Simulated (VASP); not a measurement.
# Cu (P2_1/m) in VASP: single point with PBEsol

Aim: the single point of Cu with PBEsol.

Program: VASP 6.6.1. These are calculated values, not measurements. Logs are shortened: lines on timing, memory, paths and dates and some standing lists are left out, and cuts for length are marked.

### 1 The cell of the first run

It takes space group P2_1/m (No. 11, monoclinic). The conventional cell has a = 2.534 Å, b = 4.113 Å, c = 2.534 Å, α = 90.00°, β = 120.00°, γ = 90.00°. Cu (site symmetry m) has 12 Cu at 2.23 to 2.84 Å within 2.9 Å.

### 2 Single point, PBEsol (atom 1 (Cu) moved by (-0.450, -0.450) A along x and y)

Input file INCAR:

```
PREC = Accurate
ENCUT = 520
EDIFF = 1E-6
ISMEAR = 0
SIGMA = 0.15
LREAL = F
LASPH = T
NELM = 80
ALGO = Fast
ISIF = 2
LWAVE = F
LCHARG = F
GGA = PS
NBANDS = 18
```

Input file KPOINTS:

```
Automatic mesh
0
Gamma
  24 24 12
```

Input file POSCAR:

```
Cu
1.0
    2.5340966698      0.0000000000      0.0000000000
   -1.2670483349      2.1945920917      0.0000000000
    0.0000000000      0.0000000000      4.1125710000
Cu
2
Direct
    0.0532305142      0.4616171717      0.2500000000
    0.6666666667      0.3333333333      0.7500000000
```

Potentials or basis: VASP PAW PBE potentials, release 64 (Cu).

Started as:

```
$ cat potpaw_PBE.64/Cu/POTCAR > POTCAR
$ mpirun -np 1 vasp_std > vasp.out
```

OUTCAR:

```text
PREC = Accurate
   ENCUT = 520
   EDIFF = 1E-6
   ISMEAR = 0
   LREAL = F
   LASPH = T
   NELM = 80
   ISIF = 2
   GGA = PS

 ion  position               nearest neighbor table
   1  0.053  0.462  0.250-   2 2.23   2 2.23   2 2.69   2 2.69
   2  0.667  0.333  0.750-   1 2.23   1 2.23   1 2.69   1 2.69

  LATTYP: Found a hexagonal cell.
 ALAT       =     2.5340966698
 C/A-ratio  =     1.6228942838

  Lattice vectors:

 A1 = (   2.5340966698,   0.0000000000,   0.0000000000)
 A2 = (  -1.2670483349,   2.1945920917,   0.0000000000)
 A3 = (   0.0000000000,   0.0000000000,   4.1125710000)

Analysis of symmetry for initial positions (statically):
=====================================================================
 Subroutine PRICEL returns:
 Original cell was already a primitive cell.

 Routine SETGRP: Setting up the symmetry group for a
 hexagonal supercell.

 Subroutine GETGRP returns: Found  4 space group operations
 (whereof  1 operations were pure point group operations)
 out of a pool of 24 trial point group operations.

The static configuration has the point symmetry C_1 .
 The point group associated with its full space group is C_2h.

Analysis of symmetry for dynamics (positions and initial velocities):
=====================================================================
 Subroutine PRICEL returns:
 Original cell was already a primitive cell.

 Routine SETGRP: Setting up the symmetry group for a
 hexagonal supercell.

 Subroutine GETGRP returns: Found  4 space group operations
 (whereof  1 operations were pure point group operations)
 out of a pool of 24 trial point group operations.

The dynamic configuration has the point symmetry C_1 .
 The point group associated with its full space group is C_2h.

 Subroutine INISYM returns: Found  4 space group operations
 (whereof  1 operations are pure point group operations),
 and found     1 'primitive' translations

----------------------------------------------------------------------------------------

                                     Primitive cell

  volume of cell :      22.8713

  direct lattice vectors                    reciprocal lattice vectors
     2.534096670  0.000000000  0.000000000     0.394617937  0.227832772  0.000000000
    -1.267048335  2.194592092  0.000000000     0.000000000  0.455665544  0.000000000
     0.000000000  0.000000000  4.112571000     0.000000000  0.000000000  0.243156896

  length of vectors
     2.534096670  2.534096670  4.112571000     0.455665544  0.455665544  0.243156896

  position of ions in fractional coordinates (direct lattice)
     0.053230514  0.461617172  0.250000000
     0.666666667  0.333333333  0.750000000

  ion indices of the primitive-cell ions
   primitive index   ion index
                 1           1
                 2           2

----------------------------------------------------------------------------------------

 KPOINTS: Automatic mesh

Automatic generation of k-mesh.
 Grid dimensions read from file:
 generate k-points for:   24   24   12

 Generating k-lattice:

  Cartesian coordinates                     Fractional coordinates (reciprocal lattice)
     0.016442414  0.009493032  0.000000000     0.041666667 -0.000000000  0.000000000
     0.000000000  0.018986064  0.000000000     0.000000000  0.041666667  0.000000000
     0.000000000  0.000000000  0.020263075     0.000000000  0.000000000  0.083333333

  Length of vectors
     0.018986064  0.018986064  0.020263075

  Shift w.r.t. Gamma in fractional coordinates (k-lattice)
     0.000000000  0.000000000  0.000000000

 Subroutine IBZKPT returns following result:
 ===========================================

 Found   2030 irreducible k-points:

 Following reciprocal coordinates:
            Coordinates               Weight
  0.000000  0.000000  0.000000      1.000000
  0.041667 -0.000000  0.000000      2.000000
  0.000000  0.041667  0.000000      2.000000
 -0.041667  0.041667  0.000000      2.000000
  0.083333 -0.000000  0.000000      2.000000
  0.000000  0.083333  0.000000      2.000000
[... 16 lines left out ...]
  0.333333 -0.000000  0.000000      2.000000
  0.000000  0.333333  0.000000      2.000000
 [... further k-points ...]
   k-points           NKPTS =   2030   k-points in BZ     NKDIM =   2030   number of bands    NBANDS=     18
   number of dos      NEDOS =    301   number of ions     NIONS =      2
   total plane-waves  NPLWV =  12800
   dimension x,y,z NGX =    20 NGY =   20 NGZ =   32
   dimension x,y,z NGXF=    40 NGYF=   40 NGZF=   64
   ions per type =               2
   NGX,Y,Z   is equivalent  to a cutoff of  13.12, 13.12, 12.94 a.u.
   NGXF,Y,Z  is equivalent  to a cutoff of  26.24, 26.24, 25.87 a.u.
 SYSTEM =  unknown system
   PREC   = accura    normal or accurate (medium, high low for compatibility)
   ISTART =      0    job   : 0-new  1-cont  2-samecut
   ICHARG =      2    charge: 1-file 2-atom 10-const
   ISPIN  =      1    spin polarized calculation?
   LNONCOLLINEAR =      F non collinear calculations
   LSORBIT =      F    spin-orbit coupling
   LASPH  =      T    aspherical Exc in radial PAW
   ENCUT  =  520.0 eV  38.22 Ry    6.18 a.u.   4.71  4.71  7.65*2*pi/ulx,y,z
   NELM   =     80;   NELMIN=  2; NELMDL= -5     # of ELM steps
   EDIFF  = 0.1E-05   stopping-criterion for ELM
   LREAL  =      F    real-space projection
   EDIFFG = 0.1E-04   stopping-criterion for IOM
   NSW    =      0    number of steps for IOM
   IBRION =     -1    ionic relax: 0-MD 1-quasi-New 2-CG
   NFREE  =      0    steps in history (QN), initial steepest desc. (CG)
   ISIF   =      2    stress and relaxation
   ISYM   =      2    0-nonsym 1-usesym 2-fastsym
   POTIM  = 0.5000    time-step for ionic-motion
   TEBEG  =    0.0;   TEEND  =   0.0 temperature during run
   PSTRESS=    0.0 pullay stress
   NELECT =      22.0000    total number of electrons
   NUPDOWN=      -1.0000    fix difference up-down
   EMIN   =  10.00;   EMAX   =-10.00  energy-range for DOS
   EFERMI =   0.00;   METHOD = LEGACY
   ISMEAR =     0;   SIGMA  =   0.15  broadening in eV -4-tet -1-fermi 0-gaus
   EFERMI_NEDOS =   21; number of points for ismear=-14 and -15
   IALGO  =     68    algorithm
   IMIX   =      4    mixing-type and parameters
     AMIX     =   0.40;   BMIX     =  1.00
     AMIX_MAG =   1.60;   BMIX_MAG =  1.00
  volume/ion in A,a.u.               =      11.44        77.17
  Fermi-wavevector in a.u.,A,eV,Ry     =   1.616041  3.053874 35.532800  2.611587
  Thomas-Fermi vector in A             =   2.710691
   LORBIT       =      0    0 simple, 1 ext, 2 COOP (PROOUT), +10 PAW based schemes
   GGA     = PS    functional components
   LHFCALC =     F    Hartree Fock is set to
   AEXX    =    0.0000 exact exchange contribution
   IVDW    =     0    specifies the selected vdW correction
   LEPSILON=     F    determine dielectric tensor
   LRPA    =     F    only Hartree local field effects (RPA)
 non-spin polarized calculation
 RMM-DIIS sequential band-by-band and
 Gauss-broadening in eV      SIGMA  =   0.15
  energy-cutoff  :      520.00
  volume of cell :       22.87
 maximum number of plane-waves:       640
   NGX =  9   NGY =  9   NGZ = 15

 number of electron      21.9999981 magnetization

 Free energy of the ion-electron system (eV)
  ---------------------------------------------------
  ext. energy  EPLUGINS =         0.00000000
  ---------------------------------------------------
  free energy    TOTEN  =        -8.21987681 eV

  energy without entropy =       -8.21365621  energy(sigma->0) =       -8.21676651

 E-fermi :   7.7887     XC(G=0): -13.0765

 val. band max:        7.7840110273   @ k =   0.3333   0.1667   0.3333
 cond. band min:       7.7890186731   @ k =  -0.0417   0.2083   0.1667
 fundamental gap:      0.0050076459
 Fermi energy:         7.7886634991

 k-point     1 :       0.0000    0.0000    0.0000
  band No.  band energies     occupation
      1      -1.8097      2.00000
      2       2.7410      2.00000
      3       3.9831      2.00000
      4       4.7690      2.00000
      5       4.8135      2.00000
      6       4.9511      2.00000
[... 10 lines left out ...]
     17      30.6876      0.00000
     18      32.5915      0.00000

 k-point     2 :       0.0417   -0.0000    0.0000
  band No.  band energies     occupation
      1      -1.7523      2.00000
      2       2.7756      2.00000
      3       3.9913      2.00000
      4       4.7538      2.00000
      5       4.8345      2.00000
      6       4.9638      2.00000
[... 10 lines left out ...]
     17      31.6325      0.00000
     18      32.7592      0.00000

 k-point     3 :       0.0000    0.0417    0.0000
  band No.  band energies     occupation
      1      -1.7530      2.00000
      2       2.7737      2.00000
      3       3.9900      2.00000
      4       4.7761      2.00000
      5       4.8202      2.00000
      6       4.9430      2.00000
[... 10 lines left out ...]
     17      31.7631      0.00000
     18      32.7921      0.00000

 k-point     4 :      -0.0417    0.0417    0.0000
  band No.  band energies     occupation
      1      -1.7526      2.00000
      2       2.7758      2.00000
      3       3.9939      2.00000
      4       4.7522      2.00000
      5       4.8241      2.00000
      6       4.9596      2.00000
[... 375 lines left out ...]
      4       4.1304      2.00000
      5       4.2708      2.00000
      6       4.8974      2.00000
[... 10 lines left out ...]
     17      24.7538      0.00000
     18      26.0032      0.00000

 k-point    23 :       0.3333   -0.0000    0.0000
  band No.  band energies     occupation
      1       1.4320      2.00000
      2       3.4694      2.00000
      3       3.8005      2.00000
      4       4.0927      2.00000
      5       4.4171      2.00000
      6       4.5446      2.00000
[... 10 lines left out ...]
     17      23.6406      0.00000
     18      26.9298      0.00000

 k-point    24 :       0.0000    0.3333    0.0000
  band No.  band energies     occupation
      1       1.2769      2.00000
      2       3.1981      2.00000
      3       3.4116      2.00000
      4       4.3780      2.00000
      5       4.4730      2.00000
      6       4.8619      2.00000
[... 10 lines left out ...]
     17      23.9407      0.00000
     18      25.8608      0.00000

 [... further k-points ...]

------------------------ aborting loop because EDIFF is reached ----------------------------------------

  FORCE on cell =-STRESS in cart. coord.  units (eV):
  Direction    XX          YY          ZZ          XY          YZ          ZX
  --------------------------------------------------------------------------------------
  -------------------------------------------------------------------------------------
  Total        0.3384095     -0.9819164      3.5541624      0.3959726      0.0000000      0.0000000
  in kB       23.7062398    -68.7851532    248.9759834     27.7386475      0.0000000      0.0000000
  external PRESSURE =      67.9656900 kB  Pullay stress =       0.0000000 kB

 VOLUME and BASIS-vectors are now :
 -----------------------------------------------------------------------------
  energy-cutoff  :      520.00
  volume of cell :       22.87
      direct lattice vectors                 reciprocal lattice vectors
     2.534096670  0.000000000  0.000000000     0.394617937  0.227832772  0.000000000
    -1.267048335  2.194592092  0.000000000     0.000000000  0.455665544  0.000000000
     0.000000000  0.000000000  4.112571000     0.000000000  0.000000000  0.243156896

 POSITION                                       TOTAL-FORCE (eV/Angst)
 -----------------------------------------------------------------------------------
     -0.45000      1.01306      1.02814         1.237731      0.458088      0.000000
      1.26705      0.73153      3.08443        -1.237731     -0.458088      0.000000
 -----------------------------------------------------------------------------------
    total drift:                               -0.000009      0.000022      0.000000

  FREE ENERGIE OF THE ION-ELECTRON SYSTEM (eV)
  ---------------------------------------------------
  free  energy   TOTEN  =        -8.2198768071 eV

  energy  without entropy=       -8.2136562124  energy(sigma->0) =       -8.21676651
```

Run time: 21 min. Hardware: 1 thread of Intel Xeon 8259CL, shared host; peak memory 0.73 GiB.

Results:

| Property | Result |
| --- | --- |
| Free energy | -8.2199 eV |
| Pressure | 6.8 GPa |
| Largest force | 1.320 eV/Å |
| Band gap on the k mesh | zero (bands 11 and 12 overlap by 6.11 eV) |

Forces in eV/Å, atoms in the order of the input:
```
Cu   1.238  0.458  0.000
Cu  -1.238 -0.458  0.000
```

Stress tensor (GPa, compression positive):
```
 2.37  2.77  0.00
 2.77 -6.88  0.00
 0.00  0.00 24.90
```

Levels at points of the mesh, in eV from the Fermi level:
```tsv
k point	band 7	band 8	band 9	band 10	band 11	band 12	band 13	band 14	band 15	band 16
(0.00, 0.00, 0.00)	-2.74	-2.72	-2.49	-1.81	-1.80	-1.01	4.12	21.30	21.44	22.88
(0.50, 0.00, 0.00)	-2.79	-1.68	-1.67	-1.53	0.23	1.40	8.48	8.79	10.52	10.96
(0.00, 0.50, 0.00)	-2.18	-2.03	-1.63	-1.56	-0.91	2.50	6.44	6.88	12.06	12.67
(0.50, 0.50, 0.00)	-2.39	-2.36	-1.60	-1.59	-0.32	1.98	7.33	7.72	11.45	11.96
(0.00, 0.00, 0.50)	-2.93	-2.93	-1.99	-1.99	-1.89	-1.89	12.90	12.90	22.51	22.51
(0.50, 0.00, 0.50)	-1.61	-1.61	-1.59	-1.59	0.17	0.17	5.17	5.17	16.18	16.18
(0.00, 0.50, 0.50)	-1.82	-1.82	-1.59	-1.59	1.67	1.67	3.90	3.90	15.63	15.63
(0.50, 0.50, 0.50)	-1.71	-1.71	-1.61	-1.61	0.88	0.88	4.63	4.63	15.48	15.48
```

Caveat: the cell differs from its parent crystal (atom 1 (Cu) moved by (-0.450, -0.450) A along x and y); the stress differs along the axes, from -7 to 25 GPa; the PAW data sets were made with another functional, which shifts forces and pressure a little.
